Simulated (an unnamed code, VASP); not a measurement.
**Ti3SnO8: VASP beside the unnamed code**

Contents of INCAR:

```
SYSTEM = Ti3SnO8
ALGO = Normal
EDIFF = 1E-6
ENCUT = 520
GGA = PS
ISIF = 2
ISMEAR = 0
LASPH = .TRUE.
LCHARG = .FALSE.
LREAL = .FALSE.
LWAVE = .FALSE.
NBANDS = 61
NELM = 60
PREC = Accurate
SIGMA = 0.02
```

The input KPOINTS:

```
k-points
0
G
  8 8 4
  0 0 0
```

POSCAR

```
Ti3SnO8
1.0
    3.8389093056      0.0000000000      0.0000000000
    0.0000000000      3.8389093056      0.0000000000
    0.0000000000      0.0000000000     10.0437737667
Ti Sn O
3 1 8
Direct
    0.5000000000      0.5000000000      0.5000000000
    0.0000000000      0.5000000000      0.2627764227
    0.5000000000      0.0000000000      0.7372235773
    0.0000000000      0.0000000000      0.0000000000
    0.0000000000      0.5000000000      0.4598611289
    0.5000000000      0.0000000000      0.9390301470
    0.0000000000      0.0000000000      0.2167734276
    0.5000000000      0.5000000000      0.6973860096
    0.0000000000      0.5000000000      0.0609698530
    0.5000000000      0.0000000000      0.5401388711
    0.0000000000      0.0000000000      0.7832265724
    0.5000000000      0.5000000000      0.3026139904
```

Input for the unnamed code:

```yaml
crystal:
  lattice:
    - [3.8389093056, 0.0, 0.0]
    - [0.0, 3.8389093056, 0.0]
    - [0.0, 0.0, 10.0437737667]
  atoms:
    - { symbol: Ti, position: [0.5, 0.5, 0.5] }
    - { symbol: Ti, position: [0.0, 0.5, 0.2627764227] }
    - { symbol: Ti, position: [0.5, 0.0, 0.7372235773] }
    - { symbol: Sn, position: [0.0, 0.0, 0.0] }
    - { symbol: O, position: [0.0, 0.5, 0.4598611289] }
    - { symbol: O, position: [0.5, 0.0, 0.939030147] }
    - { symbol: O, position: [0.0, 0.0, 0.2167734276] }
    - { symbol: O, position: [0.5, 0.5, 0.6973860096] }
    - { symbol: O, position: [0.0, 0.5, 0.060969853] }
    - { symbol: O, position: [0.5, 0.0, 0.5401388711] }
    - { symbol: O, position: [0.0, 0.0, 0.7832265724] }
    - { symbol: O, position: [0.5, 0.5, 0.3026139904] }
basis:
  ecutwfc: 420
kpoints:
  mp_grid: { grid: [8, 8, 4] }
  band_path:
    path:
      - [[0.0, 0.0, 0.0], [0.0, 0.5, 0.0], [0.5, 0.5, 0.0], [0.0, 0.0, 0.0], [0.0, 0.0, 0.5], [0.0, 0.5, 0.5], [0.5, 0.5, 0.5], [0.0, 0.0, 0.5]]
      - [[0.0, 0.5, 0.0], [0.0, 0.5, 0.5]]
      - [[0.5, 0.5, 0.0], [0.5, 0.5, 0.5]]
    npoints: 10
hamiltonian:
  xc: pbesol
scf:
  occupations: { method: gaussian, width: 0.02 }
  n_extra_bands: 30
output:
  forces: true
  stress: true
  eigenvalues: true
  populations: true
  dos: { projected: true, de: 0.02, nscf_kmesh: { grid: [12, 12, 6] } }
  bader: false
  write_density: true
  write_potential: true
  elf: true
  volumetric_format: npy
```

Alike in both runs: task single point; functional PBEsol; k mesh 8 × 8 × 4; occupations gaussian, width 0.02 eV; no spin polarisation.

|  | VASP | unnamed code |
| --- | --- | --- |
| version | VASP 6.6.1 | unnamed code |
| potentials or method | VASP PAW PBE potentials, release 64 (Ti_sv, Sn_d, O) | scalar-relativistic, plane waves, PAW |
| plane-wave cutoff (eV) | 520 | 420 |
| valence electrons in the cell | 98 | 98 |

```csv
,VASP,unnamed code,unnamed code less VASP
gap on the k mesh at the Fermi level (eV),2.08,2.10,+0.022
least direct gap on the mesh (eV),2.23,2.25,+0.020
pressure (GPa),-5.0,-5.6,-0.59
"traceless stress, the component that is largest in VASP (GPa)",-0.23,-0.29,-0.061
rms of the force components (eV/Å),0.043,0.051,+0.0081
```

VASP's potentials were made for PBE, not for PBEsol. Atom by atom the forces differ by 0.009 eV/Å (rms over components).

Time and hardware:

- unnamed code: 21 s of wall time on 4 threads of an AMD EPYC 9R45 (Zen 5), started by `dft run input.yaml --threads 4 --pin off --max-ram 8192MiB --backend cpu --events-out ev --progress --plain --runs-dir out`.

Each run was timed once on a shared host, so it is rough. A run may also have computed things that aren't shown. The unnamed code was a development build. These times show the scale of the cost.
